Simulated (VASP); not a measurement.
# HfRu3 (Pm-3m) in VASP: notebook

Aim: see how the results for HfRu3 move with the level of theory and the settings. Levels: PBEsol+D4, PBEsol, PBEsol+D3(BJ). Tasks: relaxation of cell and atoms, single point.

All numbers are computed with VASP 6.6.1; they aren't measurements. Logs are shortened: lines on timing, memory, paths and dates and some standing lists are left out, and cuts for length are marked.

## 1. The cell of the first run

Symmetry: Pm-3m, No. 221, cubic system. Conventional cell: a = 3.956 Å, b = 3.956 Å, c = 3.956 Å, α = 90.00°, β = 90.00°, γ = 90.00°. Hf (site symmetry m-3m) has 12 Ru at 2.80 Å within 3.7 Å. Within 3.7 Å of Ru (site symmetry 4/mmm) lie 4 Hf at 2.80 Å and 8 Ru at 2.80 Å.

## 2. Relaxation of cell and atoms, PBEsol+D4

INCAR reads:

```
ALGO = Fast
EDIFF = 1E-6
EDIFFG = -0.01
ENCUT = 600
GGA = PS
IBRION = 2
ISIF = 3
ISMEAR = -1
IVDW = 13
LASPH = True
LCHARG = False
LREAL = False
LWAVE = False
NELM = 60
NSW = 60
PREC = Accurate
SIGMA = 0.05
```

KPOINTS reads:

```
k-points
0
Gamma
  7 7 7
```

POSCAR reads:

```
HfRu3
1.0
    3.9557730000      0.0000000000      0.0000000000
    0.0000000000      3.9557730000      0.0000000000
    0.0000000000      0.0000000000      3.9557730000
Hf Ru
1 3
Direct
    0.0000000000      0.0000000000      0.0000000000
    0.0000000000      0.5000000000      0.5000000000
    0.5000000000      0.0000000000      0.5000000000
    0.5000000000      0.5000000000      0.0000000000
```

Potentials or basis: VASP PAW PBE potentials, release 64 (Hf_pv, Ru_pv).

Started as:

```console
cat potpaw_PBE.64/Hf_pv/POTCAR potpaw_PBE.64/Ru_pv/POTCAR > POTCAR
mpirun -np 1 vasp_std > vasp.out
```

OUTCAR:

```text
EDIFF = 1E-6
   EDIFFG = -0.01
   ENCUT = 600
   GGA = PS
   IBRION = 2
   ISIF = 3
   ISMEAR = -1
   IVDW = 13
   LASPH = True
   LREAL = False
   NELM = 60
   NSW = 60
   PREC = Accurate

 ion  position               nearest neighbor table
   1  0.000  0.000  0.000-   2 2.80   3 2.80   4 2.80   2 2.80   3 2.80   2 2.80   4 2.80   2 2.80
                             3 2.80   4 2.80   3 2.80   4 2.80
   2  0.000  0.500  0.500-   1 2.80   3 2.80   4 2.80   1 2.80   4 2.80   1 2.80   3 2.80   1 2.80
                             3 2.80   4 2.80   4 2.80   3 2.80
   3  0.500  0.000  0.500-   1 2.80   2 2.80   4 2.80   1 2.80   4 2.80   2 2.80   4 2.80   4 2.80
                             1 2.80   2 2.80   1 2.80   2 2.80
   4  0.500  0.500  0.000-   1 2.80   2 2.80   3 2.80   2 2.80   3 2.80   1 2.80   3 2.80   3 2.80
                             1 2.80   2 2.80   2 2.80   1 2.80

  LATTYP: Found a simple cubic cell.
 ALAT       =     3.9557730000

  Lattice vectors:

 A1 = (   3.9557730000,   0.0000000000,   0.0000000000)
 A2 = (   0.0000000000,   3.9557730000,   0.0000000000)
 A3 = (   0.0000000000,   0.0000000000,   3.9557730000)

Analysis of symmetry for initial positions (statically):
=====================================================================
 Subroutine PRICEL returns:
 Original cell was already a primitive cell.

 Routine SETGRP: Setting up the symmetry group for a
 simple cubic supercell.

 Subroutine GETGRP returns: Found 48 space group operations
 (whereof 48 operations were pure point group operations)
 out of a pool of 48 trial point group operations.

The static configuration has the point symmetry O_h .

Analysis of symmetry for dynamics (positions and initial velocities):
=====================================================================
 Subroutine PRICEL returns:
 Original cell was already a primitive cell.

 Routine SETGRP: Setting up the symmetry group for a
 simple cubic supercell.

 Subroutine GETGRP returns: Found 48 space group operations
 (whereof 48 operations were pure point group operations)
 out of a pool of 48 trial point group operations.

The dynamic configuration has the point symmetry O_h .

 Subroutine INISYM returns: Found 48 space group operations
 (whereof 48 operations are pure point group operations),
 and found     1 'primitive' translations

----------------------------------------------------------------------------------------

                                     Primitive cell

  volume of cell :      61.9005

  direct lattice vectors                    reciprocal lattice vectors
     3.955773000  0.000000000  0.000000000     0.252795092  0.000000000  0.000000000
     0.000000000  3.955773000  0.000000000     0.000000000  0.252795092  0.000000000
     0.000000000  0.000000000  3.955773000     0.000000000  0.000000000  0.252795092

  length of vectors
     3.955773000  3.955773000  3.955773000     0.252795092  0.252795092  0.252795092

  position of ions in fractional coordinates (direct lattice)
     0.000000000  0.000000000  0.000000000
     0.000000000  0.500000000  0.500000000
     0.500000000  0.000000000  0.500000000
     0.500000000  0.500000000  0.000000000

  ion indices of the primitive-cell ions
   primitive index   ion index
                 1           1
                 2           2
                 3           3
                 4           4

----------------------------------------------------------------------------------------

 KPOINTS: k-points

Automatic generation of k-mesh.
 Grid dimensions read from file:
 generate k-points for:    7    7    7

 Generating k-lattice:

  Cartesian coordinates                     Fractional coordinates (reciprocal lattice)
     0.036113585  0.000000000  0.000000000     0.142857143  0.000000000  0.000000000
     0.000000000  0.036113585  0.000000000     0.000000000  0.142857143  0.000000000
     0.000000000  0.000000000  0.036113585     0.000000000  0.000000000  0.142857143

  Length of vectors
     0.036113585  0.036113585  0.036113585

  Shift w.r.t. Gamma in fractional coordinates (k-lattice)
     0.000000000  0.000000000  0.000000000

 Subroutine IBZKPT returns following result:
 ===========================================

 Found     20 irreducible k-points:

 Following reciprocal coordinates:
            Coordinates               Weight
  0.000000  0.000000  0.000000      1.000000
  0.142857  0.000000  0.000000      6.000000
  0.285714  0.000000  0.000000      6.000000
  0.428571  0.000000  0.000000      6.000000
  0.142857  0.142857  0.000000     12.000000
  0.285714  0.142857  0.000000     24.000000
[... 12 lines left out ...]
  0.428571  0.428571  0.285714     24.000000
  0.428571  0.428571  0.428571      8.000000
   k-points           NKPTS =     20   k-points in BZ     NKDIM =     20   number of bands    NBANDS=     31
   number of dos      NEDOS =    301   number of ions     NIONS =      4
   total plane-waves  NPLWV =  32768
   dimension x,y,z NGX =    32 NGY =   32 NGZ =   32
   dimension x,y,z NGXF=    64 NGYF=   64 NGZF=   64
   ions per type =               1   3
   NGX,Y,Z   is equivalent  to a cutoff of  13.45, 13.45, 13.45 a.u.
   NGXF,Y,Z  is equivalent  to a cutoff of  26.90, 26.90, 26.90 a.u.
 SYSTEM =  unknown system
   PREC   = accura    normal or accurate (medium, high low for compatibility)
   ISTART =      0    job   : 0-new  1-cont  2-samecut
   ICHARG =      2    charge: 1-file 2-atom 10-const
   ISPIN  =      1    spin polarized calculation?
   LNONCOLLINEAR =      F non collinear calculations
   LSORBIT =      F    spin-orbit coupling
   LASPH  =      T    aspherical Exc in radial PAW
   ENCUT  =  600.0 eV  44.10 Ry    6.64 a.u.   7.90  7.90  7.90*2*pi/ulx,y,z
   NELM   =     60;   NELMIN=  2; NELMDL= -5     # of ELM steps
   EDIFF  = 0.1E-05   stopping-criterion for ELM
   LREAL  =      F    real-space projection
   EDIFFG = -.1E-01   stopping-criterion for IOM
   NSW    =     60    number of steps for IOM
   IBRION =      2    ionic relax: 0-MD 1-quasi-New 2-CG
   NFREE  =      1    steps in history (QN), initial steepest desc. (CG)
   ISIF   =      3    stress and relaxation
   ISYM   =      2    0-nonsym 1-usesym 2-fastsym
   POTIM  = 0.5000    time-step for ionic-motion
   TEBEG  =    0.0;   TEEND  =   0.0 temperature during run
   PSTRESS=    0.0 pullay stress
   NELECT =      52.0000    total number of electrons
   NUPDOWN=      -1.0000    fix difference up-down
   EMIN   =  10.00;   EMAX   =-10.00  energy-range for DOS
   EFERMI =   0.00;   METHOD = LEGACY
   ISMEAR =    -1;   SIGMA  =   0.05  broadening in eV -4-tet -1-fermi 0-gaus
   EFERMI_NEDOS =   21; number of points for ismear=-14 and -15
   IALGO  =     68    algorithm
   IMIX   =      4    mixing-type and parameters
     AMIX     =   0.40;   BMIX     =  1.00
     AMIX_MAG =   1.60;   BMIX_MAG =  1.00
  volume/ion in A,a.u.               =      15.48       104.43
  Fermi-wavevector in a.u.,A,eV,Ry     =   1.544702  2.919063 32.464901  2.386103
  Thomas-Fermi vector in A             =   2.650185
   LORBIT       =      0    0 simple, 1 ext, 2 COOP (PROOUT), +10 PAW based schemes
   GGA     = PS    functional components
   LHFCALC =     F    Hartree Fock is set to
   AEXX    =    0.0000 exact exchange contribution
   IVDW    =    13    specifies the selected vdW correction
   LEPSILON=     F    determine dielectric tensor
   LRPA    =     F    only Hartree local field effects (RPA)
 conjugate gradient relaxation of ions
 non-spin polarized calculation
 RMM-DIIS sequential band-by-band and
  energy-cutoff  :      600.00
  volume of cell :       61.90
 maximum number of plane-waves:      2103
 NGX is ok and might be reduce to    32

--------------------------------------- Ionic step        1  -------------------------------------------

 number of electron      51.9999984 magnetization

 Free energy of the ion-electron system (eV)
  ---------------------------------------------------
  ext. energy  EPLUGINS =         0.00000000
  ---------------------------------------------------
  free energy    TOTEN  =       -41.69386588 eV

  energy without entropy =      -41.65356766  energy(sigma->0) =      -41.67371677

 E-fermi :   9.4243     XC(G=0): -13.3956

 val. band max:        9.4104194929   @ k =   0.4286   0.4286   0.0000
 cond. band min:       9.6278263231   @ k =   0.2857   0.2857   0.2857
 fundamental gap:      0.2174068303
 Fermi energy:         9.4242892591

 k-point     1 :       0.0000    0.0000    0.0000
  band No.  band energies     occupation
      1     -32.9467      2.00000
      2     -32.9467      2.00000
      3     -32.9467      2.00000
      4     -32.6046      2.00000
      5     -32.6046      2.00000
      6     -32.6046      2.00000
[... 23 lines left out ...]
     30      13.3225      0.00000
     31      13.3228      0.00000

 k-point     2 :       0.1429    0.0000    0.0000
  band No.  band energies     occupation
      1     -32.9332      2.00000
      2     -32.9332      2.00000
      3     -32.9242      2.00000
      4     -32.6090      2.00000
      5     -32.6090      2.00000
      6     -32.6061      2.00000
[... 854 lines left out ...]
  FORCE on cell =-STRESS in cart. coord.  units (eV):
  Direction    XX          YY          ZZ          XY          YZ          ZX
  --------------------------------------------------------------------------------------
  -------------------------------------------------------------------------------------
  Total      -0.12265    -0.12265    -0.12265     0.00000     0.00000    -0.00000
  in kB      -3.34599    -3.34599    -3.34599     0.00000     0.00000    -0.00000
  external pressure =       -3.35 kB  Pullay stress =        0.00 kB

 VOLUME and BASIS-vectors are now :
 -----------------------------------------------------------------------------
  energy-cutoff  :      600.00
  volume of cell :       58.73
      direct lattice vectors                 reciprocal lattice vectors
     3.887007348 -0.000000000  0.000000000     0.257267329  0.000000000  0.000000000
    -0.000000000  3.887007348  0.000000000     0.000000000  0.257267329  0.000000000
    -0.000000000 -0.000000000  3.887007348    -0.000000000 -0.000000000  0.257267329

 POSITION                                       TOTAL-FORCE (eV/Angst)
 -----------------------------------------------------------------------------------
      0.00000      0.00000      0.00000        -0.000000      0.000000      0.000000
      3.88701      1.94350      1.94350         0.000000      0.000000      0.000000
      1.94350      3.88701      1.94350        -0.000000      0.000000      0.000000
      1.94350      1.94350      0.00000         0.000000     -0.000000      0.000000
 -----------------------------------------------------------------------------------
    total drift:                                0.000000     -0.000000     -0.000000

  FREE ENERGIE OF THE ION-ELECTRON SYSTEM (eV)
  ---------------------------------------------------
  free  energy   TOTEN  =       -42.8020413138 eV

  energy  without entropy=      -42.7630837853  energy(sigma->0) =      -42.78256255

--------------------------------------- Ionic step        7  -------------------------------------------

 number of electron      52.0000014 magnetization

 Free energy of the ion-electron system (eV)
  ---------------------------------------------------
  ext. energy  EPLUGINS =         0.00000000
  ---------------------------------------------------
  free energy    TOTEN  =       -41.78040784 eV

  energy without entropy =      -41.74148877  energy(sigma->0) =      -41.76094830

 E-fermi :  10.1706     XC(G=0): -13.7096

 val. band max:       10.1555462522   @ k =   0.4286   0.4286   0.0000
 cond. band min:      10.4009462457   @ k =   0.2857   0.2857   0.2857
 fundamental gap:      0.2453999935
 Fermi energy:        10.1705693411

 k-point     1 :       0.0000    0.0000    0.0000
  band No.  band energies     occupation
      1     -32.2866      2.00000
      2     -32.2866      2.00000
      3     -32.2866      2.00000
      4     -31.8860      2.00000
      5     -31.8860      2.00000
      6     -31.8860      2.00000
[... 23 lines left out ...]
     30      14.3478      0.00000
     31      14.3478      0.00000

 k-point     2 :       0.1429    0.0000    0.0000
  band No.  band energies     occupation
      1     -32.2702      2.00000
      2     -32.2702      2.00000
      3     -32.2595      2.00000
      4     -31.8915      2.00000
      5     -31.8915      2.00000
      6     -31.8880      2.00000
[... 644 lines left out ...]
  FORCE on cell =-STRESS in cart. coord.  units (eV):
  Direction    XX          YY          ZZ          XY          YZ          ZX
  --------------------------------------------------------------------------------------
  -------------------------------------------------------------------------------------
  Total      -0.00715    -0.00715    -0.00715    -0.00000     0.00000     0.00000
  in kB      -0.19527    -0.19527    -0.19527    -0.00000     0.00000     0.00000
  external pressure =       -0.20 kB  Pullay stress =        0.00 kB

 VOLUME and BASIS-vectors are now :
 -----------------------------------------------------------------------------
  energy-cutoff  :      600.00
  volume of cell :       58.64
      direct lattice vectors                 reciprocal lattice vectors
     3.885030860 -0.000000000 -0.000000000     0.257398213  0.000000000 -0.000000000
    -0.000000000  3.885030860 -0.000000000     0.000000000  0.257398213 -0.000000000
     0.000000000  0.000000000  3.885030860     0.000000000  0.000000000  0.257398213

 POSITION                                       TOTAL-FORCE (eV/Angst)
 -----------------------------------------------------------------------------------
      0.00000      0.00000      0.00000        -0.000000     -0.000000      0.000000
     -0.00000      1.94252      1.94252         0.000000      0.000000      0.000000
      1.94252     -0.00000      1.94252        -0.000000      0.000000      0.000000
      1.94252      1.94252     -0.00000        -0.000000     -0.000000      0.000000
 -----------------------------------------------------------------------------------
    total drift:                                0.000000     -0.000000     -0.000000

  FREE ENERGIE OF THE ION-ELECTRON SYSTEM (eV)
  ---------------------------------------------------
  free  energy   TOTEN  =       -42.8021456133 eV

  energy  without entropy=      -42.7632265412  energy(sigma->0) =      -42.78268608

 reached required accuracy - stopping structural energy minimisation
```

It took 2.8 min on 1 thread of Intel Xeon 8481C, shared host; peak memory 0.21 GiB.

Results:

- Free energy: -42.8021 eV
- Relaxed volume: 14.66 Å³/atom
- Relaxed cell: a = 3.885 Å, b = 3.885 Å, c = 3.885 Å, α = 90.00°, β = 90.00°, γ = 90.00°
- Space group after relaxing (to 0.1 Å): Pm-3m (No. 221)
- Energy gained by relaxing: 34.2 meV/atom
- Ionic steps: 7
- Pressure after relaxing: 0.0 GPa
- Band gap on the k mesh: zero (bands 26 and 27 overlap by 2.88 eV)
- Dispersion energy per atom: -0.255 eV

Step by step:
```csv
step,energy change (eV),largest force (eV/Å),pressure (GPa),volume (Å³)
1,0.0000,0.0000,-12.68,61.90
2,0.7630,0.0000,45.73,51.57
3,-0.1364,0.0000,-0.52,58.80
4,-0.1367,0.0000,-0.27,58.70
5,-0.1368,0.0000,0.19,58.60
6,-0.1367,0.0000,-0.33,58.73
7,-0.1368,0.0000,-0.02,58.64
```

Final structure:
```
CELL_PARAMETERS angstrom
3.88503 0.00000 0.00000
0.00000 3.88503 0.00000
0.00000 0.00000 3.88503
ATOMIC_POSITIONS crystal
Hf 0.00000 0.00000 0.00000
Ru 0.00000 0.50000 0.50000
Ru 0.50000 0.00000 0.50000
Ru 0.50000 0.50000 0.00000
```

Levels at points of the mesh, in eV from the Fermi level:
| k point | band 22 | band 23 | band 24 | band 25 | band 26 | band 27 | band 28 | band 29 | band 30 | band 31 |
| --- | --- | --- | --- | --- | --- | --- | --- | --- | --- | --- |
| (0.00, 0.00, 0.00) | -1.41 | 0.72 | 0.72 | 1.95 | 2.47 | 2.47 | 2.47 | 4.18 | 4.18 | 4.18 |

Caveat: the PAW data sets were made with another functional, which shifts forces and pressure a little; spin-orbit coupling is left out, which moves the levels of the heavy elements.

## 3. Single point, PBEsol+D4

This run uses another cell than the first one, of 14.71 Å³/atom.

INCAR reads:

```
SYSTEM = HfRu3
PREC = Accurate ; ENCUT = 520
EDIFF = 1E-6 ; ISMEAR = -1
SIGMA = 0.05 ; LREAL = .False.
LASPH = .True. ; NELM = 80
ALGO = Normal ; ISIF = 2
LWAVE = .False. ; LCHARG = .False.
GGA = PS ; IVDW = 13
NBANDS = 34
```

KPOINTS reads:

```
regular mesh
0
Gamma
  7 7 7
  0 0 0
```

POSCAR reads:

```
HfRu3
1.0
    3.8892033614      0.0000000000      0.0000000000
    0.0000000000      3.8892033614      0.0000000000
    0.0000000000      0.0000000000      3.8892033614
Hf Ru
1 3
Direct
    0.0000000000      0.0000000000      0.0000000000
    0.0000000000      0.5000000000      0.5000000000
    0.5000000000      0.0000000000      0.5000000000
    0.5000000000      0.5000000000      0.0000000000
```

Potentials or basis: VASP PAW PBE potentials, release 64 (Hf_pv, Ru_pv).

Started as:

```console
cat potpaw_PBE.64/Hf_pv/POTCAR potpaw_PBE.64/Ru_pv/POTCAR > POTCAR
mpirun -np 1 vasp_std > vasp.out
```

Run time: 25 s. Hardware: 1 thread of Intel Xeon 8481C, shared host; peak memory 0.19 GiB.

Results (log left out):

```
Free energy                : -42.7977 eV
Pressure                   : -0.9 GPa
Band gap on the k mesh     : zero (bands 26 and 27 overlap by 2.87 eV)
Dispersion energy per atom : -0.255 eV
```

Levels at points of the mesh, in eV from the Fermi level:
```tsv
k point	band 23	band 24	band 25	band 26	band 27	band 28	band 29	band 30
(0.00, 0.00, 0.00)	0.72	0.72	1.94	2.46	2.46	2.46	4.16	4.16
```

Caveat: the PAW data sets were made with another functional, which shifts forces and pressure a little; spin-orbit coupling is left out, which moves the levels of the heavy elements.

## 4. Relaxation of cell and atoms, PBEsol

INCAR reads:

```
SYSTEM = HfRu3
ALGO = Normal ; EDIFF = 1E-7
EDIFFG = -0.01 ; ENCUT = 600
GGA = PS ; IBRION = 2
ISIF = 3 ; ISMEAR = -1
LASPH = .True. ; LCHARG = .False.
LREAL = .False. ; LWAVE = .False.
NELM = 100 ; NSW = 60
PREC = Accurate ; SIGMA = 0.05
```

KPOINTS reads:

```
k-points
0
Gamma
  7 7 7
  0 0 0
```

POSCAR reads:

```
HfRu3
1.0
    3.9557730000      0.0000000000      0.0000000000
    0.0000000000      3.9557730000      0.0000000000
    0.0000000000      0.0000000000      3.9557730000
Hf Ru
1 3
Direct
    0.0000000000      0.0000000000      0.0000000000
    0.0000000000      0.5000000000      0.5000000000
    0.5000000000      0.0000000000      0.5000000000
    0.5000000000      0.5000000000      0.0000000000
```

Started as:

```console
cat potpaw_PBE.64/Hf_pv/POTCAR potpaw_PBE.64/Ru_pv/POTCAR > POTCAR
mpirun -np 1 vasp_std > vasp.out
```

It took 55 s on 1 thread of Intel Xeon 8481C, shared host; peak memory 0.21 GiB.

Results (log left out):

```
Free energy                           : -41.7851 eV
Relaxed volume                        : 14.81 Å³/atom
Relaxed cell                          : a = 3.898 Å, b = 3.898 Å, c = 3.898 Å, α = 90.00°, β = 90.00°, γ = 90.00°
Space group after relaxing (to 0.1 Å) : Pm-3m (No. 221)
Energy gained by relaxing             : 22.8 meV/atom
Ionic steps                           : 4
Pressure after relaxing               : -0.1 GPa
Band gap on the k mesh                : zero (bands 26 and 27 overlap by 2.84 eV)
```

The path:
```
step  energy change (eV)  largest force (eV/Å)  pressure (GPa)  volume (Å³)
   1              0.0000                0.0000          -10.44        61.90
   2              0.4917                0.0000           34.73        53.30
   3             -0.0911                0.0000           -0.45        59.32
   4             -0.0912                0.0000           -0.06        59.23
```

Final structure:
```
CELL_PARAMETERS angstrom
3.89805 0.00000 0.00000
0.00000 3.89805 0.00000
0.00000 0.00000 3.89805
ATOMIC_POSITIONS crystal
Hf 0.00000 0.00000 0.00000
Ru 0.00000 0.50000 0.50000
Ru 0.50000 0.00000 0.50000
Ru 0.50000 0.50000 0.00000
```

Levels at points of the mesh, in eV from the Fermi level:
```csv
k point,band 23,band 24,band 25,band 26,band 27,band 28,band 29,band 30
"(0.00, 0.00, 0.00)",0.71,0.71,1.92,2.43,2.43,2.43,4.12,4.12
```

Caveat: the PAW data sets were made with another functional, which shifts forces and pressure a little; spin-orbit coupling is left out, which moves the levels of the heavy elements.

(Part 1 of 2 ends here.)

The gap in the log of VASP goes by the Fermi energy; the results here count the filled bands.